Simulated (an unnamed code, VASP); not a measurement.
# C in VASP and in the unnamed code

```
CELL_PARAMETERS angstrom
0.00000 1.78579 1.78579
1.78579 0.00000 1.78579
1.78579 1.78579 0.00000
ATOMIC_POSITIONS crystal
C 0.00000 0.00000 0.00000
C 0.25000 0.25000 0.25000
```

Alike in both runs: functional PBE; k mesh 12 × 12 × 12; occupations gaussian, width 0.02 eV; no spin polarisation.

The unnamed code relaxed the structure, and its values are those at the end. VASP's run is a single point on that final structure, the one shown.

```csv
,VASP,unnamed code
version,VASP 6.6.1,unnamed code
potentials or method,"VASP PAW PBE potentials, release 64 (C)","scalar-relativistic, plane waves, PAW"
plane-wave cutoff (eV),600,420
valence electrons in the cell,8,8
```

VASP gave:

- gap on the k mesh at the Fermi level (eV): 4.14
- least direct gap on the mesh (eV): 5.58
- pressure (GPa): 0.0

Task: What did the unnamed code give for the same quantities?

Result: gap on the k mesh at the Fermi level (eV): 4.15; least direct gap on the mesh (eV): 5.58; pressure (GPa): 0.0.

The functional is the same, so the differences come from potentials, cutoffs and numerics.

Cost of the runs:

|  | VASP | unnamed code |
| --- | --- | --- |
| wall time | not given | 1.4 s |
| run on | 1 core | 2 threads |
| processor | Intel Xeon Platinum 8488C (Sapphire Rapids) | Intel Xeon 6975P-C (Granite Rapids) |
| launch command | `mpirun -np 1 vasp_std > vasp.out` | `dft run input.yaml --threads 2 --pin off --max-ram 5120MiB --backend cpu --events-out ev --progress --plain --runs-dir out` |

Each time is that of a single run on a shared host, so it is rough. The unnamed code's time covers its whole relaxation, of 6 steps. The unnamed code was a development build.
